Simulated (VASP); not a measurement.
Runs of VASP 6.6.1 on Re. The structure is that of space group Pm-3m (No. 221), or close to it. The cells are those of the table. 

```csv
task,cell,k mesh for the DOS,occupations for the DOS,gap on the mesh (eV),pressure (GPa)
single point,"a = 2.528 Å, 1 atom",-,-,none,(a)
single point,"a = 2.606 Å, 1 atom",-,-,none,-8.2
single point,"a = 2.554 Å, 1 atom",-,-,none,7.4
single point,"a = 2.631 Å, 1 atom",-,-,none,-14.3
```

Alike in all rows: level PBE; potentials or basis VASP PAW PBE potentials, release 64 (Re); no spin polarisation; k mesh 12 × 12 × 12; cutoff (eV) 520; smearing fermi-dirac 0.08 eV.

Fill in the values left out.

(a) 17.1.

Caveats: spin-orbit coupling is left out, which moves the levels of the heavy elements.

A k mesh can miss the band edges, and the runs leave out spin-orbit coupling on Re.

A gap of «none» marks levels without a gap at the run's occupations.

Time and hardware: 4 timed runs behind this (PBE single point) took 6.7 to 8.7 s of wall time each, on one MPI rank of Intel Xeon Platinum 8488C (Sapphire Rapids). Launch command: `mpirun -np 1 vasp_std > vasp.out`. The hosts were shared with other jobs, which can slow a run.
